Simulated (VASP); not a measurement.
# GaN in VASP: relaxation of the atoms with PBE

Aim: the relaxation of the atoms of GaN with PBE.

Program: VASP 6.6.1. These are calculated values, not measurements. Logs are shortened: lines on timing, memory, paths and dates and some standing lists are left out, and cuts for length are marked.

## Step 1: The cell of the first run

The cell holds a slab with vacuum, 6 atoms: a = 3.216 Å, b = 3.216 Å, c = 19.686 Å, α = 90.00°, β = 90.00°, γ = 90.00°.

## Step 2: Relaxation of the atoms, PBE

Contents of INCAR:

```
SYSTEM = GaN
ALGO     = Normal         ! electronic algorithm
DIPOL    = 0.5 0.5 0.500
EDIFF    = 1E-7           ! SCF threshold, eV
EDIFFG   = -0.03          ! ionic threshold
ENCUT    = 520            ! plane-wave cutoff, eV
GGA      = PE             ! functional
GGA_COMPAT= .False.      
IBRION   = 2              ! ionic algorithm
IDIPOL   = 3            
ISIF     = 2              ! what is computed and relaxed
ISMEAR   = 0              ! smearing method
LASPH    = .True.         ! aspherical terms in the spheres
LCHARG   = .False.        ! write CHGCAR
LDIPOL   = .True.       
LREAL    = .False.        ! projectors in reciprocal space
LWAVE    = .False.        ! write WAVECAR
NELM     = 120            ! most SCF steps
NELMDL   = -8           
NELMIN   = 4            
NSW      = 70             ! ionic steps
PREC     = Accurate       ! precision mode
SIGMA    = 0.05           ! smearing width, eV
```

Contents of KPOINTS:

```
k-points
0
Gamma
  8 8 1
  0 0 0
```

Contents of POSCAR:

```
GaN
1.0
    3.2162589369      0.0000000000      0.0000000000
    0.0000000000      3.2162589369      0.0000000000
    0.0000000000      0.0000000000     19.6855962609
N Ga
3 3
Selective dynamics
Direct
    0.0000000000      0.5000000000      0.3555899403  F F F
    0.5000000000      0.0000000000      0.4711179881  F F F
    0.0000000000      0.5000000000      0.5866460358  T T T
    0.5000000000      0.5000000000      0.4133539642  F F F
    0.0000000000      0.0000000000      0.5288820119  T T T
    0.5000000000      0.5000000000      0.6444100597  T T T
```

Potentials or basis: VASP PAW PBE potentials, release 64 (N, Ga_d).

Command:

```bash
$ cat potpaw_PBE.64/N/POTCAR potpaw_PBE.64/Ga_d/POTCAR > POTCAR
$ mpirun -np 1 vasp_std > vasp.out
```

OUTCAR:

```text
SYSTEM = GaN
   EDIFF = 1E-7
   EDIFFG = -0.03
   ENCUT = 520
   GGA = PE
   IBRION = 2
   ISIF = 2
   ISMEAR = 0
   LASPH = .True.
   LREAL = .False.
   NELM = 120
   NELMDL = -8
   NELMIN = 4
   NSW = 70
   PREC = Accurate

 ion  position               nearest neighbor table
   1  0.000  0.500  0.356-   4 1.97   4 1.97
   2  0.500  0.000  0.471-   5 1.97   5 1.97   4 1.97   4 1.97
   3  0.000  0.500  0.587-   5 1.97   6 1.97   5 1.97   6 1.97
   4  0.500  0.500  0.413-   1 1.97   2 1.97   2 1.97   1 1.97
   5  0.000  0.000  0.529-   2 1.97   2 1.97   3 1.97   3 1.97
   6  0.500  0.500  0.644-   3 1.97   3 1.97

  LATTYP: Found a simple tetragonal cell.
 ALAT       =     3.2162589369
 C/A-ratio  =     6.1206503105

  Lattice vectors:

 A1 = (   3.2162589369,   0.0000000000,   0.0000000000)
 A2 = (   0.0000000000,   3.2162589369,   0.0000000000)
 A3 = (   0.0000000000,   0.0000000000,  19.6855962609)

Analysis of symmetry for initial positions (statically):
=====================================================================
 Subroutine PRICEL returns:
 Original cell was already a primitive cell.

 Routine SETGRP: Setting up the symmetry group for a
 simple tetragonal supercell.

 Subroutine GETGRP returns: Found  4 space group operations
 (whereof  4 operations were pure point group operations)
 out of a pool of 16 trial point group operations.

The static configuration has the point symmetry C_2v.

Analysis of symmetry for dynamics (positions and initial velocities):
=====================================================================
 Subroutine PRICEL returns:
 Original cell was already a primitive cell.

 Routine SETGRP: Setting up the symmetry group for a
 simple tetragonal supercell.

 Subroutine GETGRP returns: Found  4 space group operations
 (whereof  4 operations were pure point group operations)
 out of a pool of 16 trial point group operations.

The dynamic configuration has the point symmetry C_2v.

Analysis of constrained symmetry for selective dynamics:
=====================================================================
 Subroutine PRICEL returns:
 Original cell was already a primitive cell.

 Routine SETGRP: Setting up the symmetry group for a
 simple tetragonal supercell.

 Subroutine GETGRP returns: Found  4 space group operations
 (whereof  4 operations were pure point group operations)
 out of a pool of 16 trial point group operations.

The constrained configuration has the point symmetry C_2v.

 Subroutine INISYM returns: Found  4 space group operations
 (whereof  4 operations are pure point group operations),
 and found     1 'primitive' translations

----------------------------------------------------------------------------------------

                                     Primitive cell

  volume of cell :     203.6341

  direct lattice vectors                    reciprocal lattice vectors
     3.216258937  0.000000000  0.000000000     0.310920240  0.000000000  0.000000000
     0.000000000  3.216258937  0.000000000     0.000000000  0.310920240  0.000000000
     0.000000000  0.000000000 19.685596261     0.000000000  0.000000000  0.050798563

  length of vectors
     3.216258937  3.216258937 19.685596261     0.310920240  0.310920240  0.050798563

  position of ions in fractional coordinates (direct lattice)
     0.000000000  0.500000000  0.355589940
     0.500000000  0.000000000  0.471117988
     0.000000000  0.500000000  0.586646036
     0.500000000  0.500000000  0.413353964
     0.000000000  0.000000000  0.528882012
     0.500000000  0.500000000  0.644410060

  ion indices of the primitive-cell ions
   primitive index   ion index
                 1           1
                 2           2
                 3           3
                 4           4
                 5           5
                 6           6

----------------------------------------------------------------------------------------

 KPOINTS: k-points

Automatic generation of k-mesh.
 Grid dimensions read from file:
 generate k-points for:    8    8    1

 Generating k-lattice:

  Cartesian coordinates                     Fractional coordinates (reciprocal lattice)
     0.038865030  0.000000000  0.000000000     0.125000000  0.000000000  0.000000000
     0.000000000  0.038865030  0.000000000     0.000000000  0.125000000  0.000000000
     0.000000000  0.000000000  0.050798563     0.000000000  0.000000000  1.000000000

  Length of vectors
     0.038865030  0.038865030  0.050798563

  Shift w.r.t. Gamma in fractional coordinates (k-lattice)
     0.000000000  0.000000000  0.000000000

 Subroutine IBZKPT returns following result:
 ===========================================

 Found     25 irreducible k-points:

 Following reciprocal coordinates:
            Coordinates               Weight
  0.000000  0.000000  0.000000      1.000000
  0.125000  0.000000  0.000000      2.000000
  0.000000  0.125000  0.000000      2.000000
  0.250000  0.000000  0.000000      2.000000
  0.000000  0.250000  0.000000      2.000000
  0.375000  0.000000  0.000000      2.000000
[... 16 lines left out ...]
  0.500000  0.375000  0.000000      2.000000
 -0.375000  0.500000  0.000000      2.000000
   k-points           NKPTS =     25   k-points in BZ     NKDIM =     25   number of bands    NBANDS=     32
   number of dos      NEDOS =    301   number of ions     NIONS =      6
   total plane-waves  NPLWV =  86400
   dimension x,y,z NGX =    24 NGY =   24 NGZ =  150
   dimension x,y,z NGXF=    48 NGYF=   48 NGZF=  300
   ions per type =               3   3
   NGX,Y,Z   is equivalent  to a cutoff of  12.41, 12.41, 12.67 a.u.
   NGXF,Y,Z  is equivalent  to a cutoff of  24.81, 24.81, 25.34 a.u.
 SYSTEM =  GaN
   PREC   = accura    normal or accurate (medium, high low for compatibility)
   ISTART =      0    job   : 0-new  1-cont  2-samecut
   ICHARG =      2    charge: 1-file 2-atom 10-const
   ISPIN  =      1    spin polarized calculation?
   LNONCOLLINEAR =      F non collinear calculations
   LSORBIT =      F    spin-orbit coupling
   LASPH  =      T    aspherical Exc in radial PAW
   ENCUT  =  520.0 eV  38.22 Ry    6.18 a.u.   5.98  5.98 36.60*2*pi/ulx,y,z
   NELM   =    120;   NELMIN=  4; NELMDL= -8     # of ELM steps
   EDIFF  = 0.1E-06   stopping-criterion for ELM
   LREAL  =      F    real-space projection
   EDIFFG = -.3E-01   stopping-criterion for IOM
   NSW    =     70    number of steps for IOM
   IBRION =      2    ionic relax: 0-MD 1-quasi-New 2-CG
   NFREE  =      1    steps in history (QN), initial steepest desc. (CG)
   ISIF   =      2    stress and relaxation
   ISYM   =      2    0-nonsym 1-usesym 2-fastsym
   POTIM  = 0.5000    time-step for ionic-motion
   TEBEG  =    0.0;   TEEND  =   0.0 temperature during run
   PSTRESS=    0.0 pullay stress
   NELECT =      54.0000    total number of electrons
   NUPDOWN=      -1.0000    fix difference up-down
   EMIN   =  10.00;   EMAX   =-10.00  energy-range for DOS
   EFERMI =   0.00;   METHOD = LEGACY
   ISMEAR =     0;   SIGMA  =   0.05  broadening in eV -4-tet -1-fermi 0-gaus
   EFERMI_NEDOS =   21; number of points for ismear=-14 and -15
   IALGO  =     38    algorithm
   IMIX   =      4    mixing-type and parameters
     AMIX     =   0.40;   BMIX     =  1.00
     AMIX_MAG =   1.60;   BMIX_MAG =  1.00
  volume/ion in A,a.u.               =      33.94       229.03
  Fermi-wavevector in a.u.,A,eV,Ry     =   1.051774  1.987565 15.051162  1.106229
  Thomas-Fermi vector in A             =   2.186831
   LORBIT       =      0    0 simple, 1 ext, 2 COOP (PROOUT), +10 PAW based schemes
   GGA     = PE    functional components
   LHFCALC =     F    Hartree Fock is set to
   AEXX    =    0.0000 exact exchange contribution
   IVDW    =     0    specifies the selected vdW correction
   LEPSILON=     F    determine dielectric tensor
   LRPA    =     F    only Hartree local field effects (RPA)
 conjugate gradient relaxation of ions
 non-spin polarized calculation
 Gauss-broadening in eV      SIGMA  =   0.05
  energy-cutoff  :      520.00
  volume of cell :      203.63
 maximum number of plane-waves:      5544
   NGX = 11   NGY = 11   NGZ = 73

--------------------------------------- Ionic step        1  -------------------------------------------

 number of electron      54.0000018 magnetization

 Free energy of the ion-electron system (eV)
  ---------------------------------------------------
  ext. energy  EPLUGINS =         0.00000000
  ---------------------------------------------------
  free energy    TOTEN  =       -31.04907317 eV

  energy without entropy =      -31.04121894  energy(sigma->0) =      -31.04514606

------------------------ aborting loop because EDIFF is reached ----------------------------------------

  FORCE on cell =-STRESS in cart. coord.  units (eV):
  Direction    XX          YY          ZZ          XY          YZ          ZX
  --------------------------------------------------------------------------------------
  -------------------------------------------------------------------------------------
  Total       -0.0877167     -1.1667546     -0.3171067      0.0000000      0.0000000      0.0000000
  in kB       -0.6901480     -9.1799328     -2.4949701      0.0000000      0.0000000      0.0000000
  external PRESSURE =      -4.1216836 kB  Pullay stress =       0.0000000 kB
[... 185 lines left out ...]
  energy  without entropy=      -31.0736873161  energy(sigma->0) =      -31.07707954

--------------------------------------- Ionic step        6  -------------------------------------------

 number of electron      53.9999999 magnetization

 dipolmoment           0.000000      0.000000     -0.187053 electrons x Angstroem

 Free energy of the ion-electron system (eV)
  ---------------------------------------------------
  ext. energy  EPLUGINS =         0.00000000
  ---------------------------------------------------
  free energy    TOTEN  =       -31.08048259 eV

  energy without entropy =      -31.07367145  energy(sigma->0) =      -31.07707702

 E-fermi :  -2.4180     XC(G=0):  -4.9815

 val. band max:       -2.4528247466   @ k =   0.1250   0.0000   0.0000
 cond. band min:      -2.3977811291   @ k =   0.0000   0.0000   0.0000
 fundamental gap:      0.0550436175
 Fermi energy:        -2.4179956970

 k-point     1 :       0.0000    0.0000    0.0000
  band No.  band energies     occupation
      1     -18.5194      2.00000
      2     -18.0155      2.00000
      3     -16.8528      2.00000
      4     -16.8346      2.00000
      5     -16.8271      2.00000
      6     -16.7855      2.00000
[... 829 lines left out ...]
     31       2.8496      0.00000
     32       4.1052      0.00000

 [... further k-points ...]

------------------------ aborting loop because EDIFF is reached ----------------------------------------

 vacuum level on the upper side and lower side of the slab       (xc-potential included)        -1.601         1.584

  FORCE on cell =-STRESS in cart. coord.  units (eV):
  Direction    XX          YY          ZZ          XY          YZ          ZX
  --------------------------------------------------------------------------------------
  -------------------------------------------------------------------------------------
  Total       -0.0895360     -1.4847573     -0.7718421      0.0000000      0.0000000      0.0000000
  in kB       -0.7044622    -11.6819532     -6.0727927      0.0000000      0.0000000      0.0000000
  external PRESSURE =      -6.1530694 kB  Pullay stress =       0.0000000 kB

 VOLUME and BASIS-vectors are now :
 -----------------------------------------------------------------------------
  energy-cutoff  :      520.00
  volume of cell :      203.63
      direct lattice vectors                 reciprocal lattice vectors
     3.216258937  0.000000000  0.000000000     0.310920240  0.000000000  0.000000000
     0.000000000  3.216258937  0.000000000     0.000000000  0.310920240  0.000000000
     0.000000000  0.000000000 19.685596261     0.000000000  0.000000000  0.050798563
[... 12 lines left out ...]
  FREE ENERGIE OF THE ION-ELECTRON SYSTEM (eV)
  ---------------------------------------------------
  free  energy   TOTEN  =       -31.0804825944 eV

  energy  without entropy=      -31.0736714518  energy(sigma->0) =      -31.07707702

 reached required accuracy - stopping structural energy minimisation

 vacuum level on the upper side and lower side of the slab         2.615         5.888
```

Run time: 9.6 min. Hardware: 1 thread of Intel Xeon Platinum 8559C (Emerald Rapids), shared host; peak memory 0.36 GiB.

Results:

- Free energy: -31.0805 eV
- Energy gained by relaxing: 5.2 meV/atom
- Ionic steps: 6
- Band gap on the k mesh: zero (filled and empty bands touch)

Step by step:
| step | energy change (eV) | largest force on free atoms (eV/Å) | pressure (GPa) |
| --- | --- | --- | --- |
| 1 | 0.0000 | 0.9645 | -0.41 |
| 2 | -0.0311 | 0.0814 | -0.58 |
| 3 | -0.0313 | 0.0447 | -0.59 |
| 4 | -0.0313 | 0.0549 | -0.59 |
| 5 | -0.0314 | 0.0301 | -0.60 |
| 6 | -0.0314 | 0.0236 | -0.62 |

Final structure:
```cif
data_structure
_symmetry_space_group_name_H-M 'P 1'
_symmetry_Int_Tables_number 1
_cell_length_a 3.2163
_cell_length_b 3.2163
_cell_length_c 19.6856
_cell_angle_alpha 90.000
_cell_angle_beta 90.000
_cell_angle_gamma 90.000
_cell_volume 203.63
loop_
_atom_site_label
_atom_site_type_symbol
_atom_site_fract_x
_atom_site_fract_y
_atom_site_fract_z
_atom_site_occupancy
N1 N 0.00000 0.50000 0.35559 1
N2 N 0.50000 0.00000 0.47112 1
N3 N 0.00000 0.50000 0.58654 1
Ga1 Ga 0.50000 0.50000 0.41335 1
Ga2 Ga 0.00000 0.00000 0.52645 1
Ga3 Ga 0.50000 0.50000 0.64593 1
```

Levels at points of the mesh, in eV from the Fermi level:
| k point | band 23 | band 24 | band 25 | band 26 | band 27 | band 28 | band 29 | band 30 | band 31 | band 32 |
| --- | --- | --- | --- | --- | --- | --- | --- | --- | --- | --- |
| (0.00, 0.00, 0.00) | -1.67 | -1.55 | -1.54 | -0.04 | 0.02 | 0.76 | 2.26 | 3.24 | 4.76 | 5.52 |
| (0.50, 0.00, 0.00) | -2.17 | -1.77 | -1.47 | -0.55 | -0.46 | 1.00 | 3.18 | 5.21 | 5.53 | 6.44 |
| (0.00, 0.50, 0.00) | -1.78 | -1.67 | -0.85 | -0.23 | -0.12 | 0.57 | 0.70 | 5.08 | 5.33 | 6.38 |
| (0.50, 0.50, 0.00) | -3.85 | -3.53 | -2.55 | -0.65 | -0.59 | 0.35 | 1.17 | 4.02 | 5.86 | 5.99 |

The gap in the log of VASP goes by the Fermi energy; the results here count the filled bands.